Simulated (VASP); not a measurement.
Crystal: AlBAs2.

```xyz
4
Lattice="3.6609 0.0000 0.0000 0.0000 3.6609 0.0000 0.0000 0.0000 5.4130" Properties=species:S:1:pos:R:3 pbc="T T T"
B     0.0000    0.0000    0.0000
As    0.0000    1.8304    1.1523
As    1.8304    0.0000    4.2607
Al    1.8304    1.8304    2.7065
```

Base run:

| Property | Result |
| --- | --- |
| Program | VASP 6.6.1 |
| Functional | PBE |
| Potentials or basis | VASP PAW PBE potentials, release 64 (B, As, Al) |
| Cutoff | 500 eV |
| k mesh | 6 × 6 × 4, shifted |
| Occupations | gaussian, width 0.01 eV |
| Spin | no spin polarisation |

Its results: band gap on the k mesh 0.91 eV; pressure 2.2 GPa; largest force 0.139 eV/Å.

**Question.** After a change of settings the same cell gave: band gap on the k mesh 1.44 eV (least direct gap 1.45 eV); pressure -0.5 GPa; largest force 0.128 eV/Å. Which change was it?
A. k mesh from 6 × 6 × 4, shifted to 6 × 6 × 4, through Γ
B. k mesh from 6 × 6 × 4, shifted to 6 × 6 × 4, through Γ; occupations from gaussian, width 0.01 eV to gaussian, width 0.2 eV
C. functional from PBE to HSE06; cutoff from 500 eV to 420 eV; k mesh from 6 × 6 × 4, shifted to 4 × 4 × 2, through Γ

**Answer.** C.

Caveats: some runs use coarse meshes; a shifted mesh leaves out Γ, where band edges can lie (at least some runs); the PAW data sets were made with another functional, which shifts forces and pressure a little (at least some runs).

Wall-clock times with 4 atoms in the input: PBE single point (3 runs), 8 to 24 s each; HSE06 single point, 2.7 min. They ran on one MPI rank of Intel Xeon 8481C. Launch command: `mpirun -np 1 vasp_std > vasp.out`. Each time covers all that its run computed. The hosts were shared with other jobs.
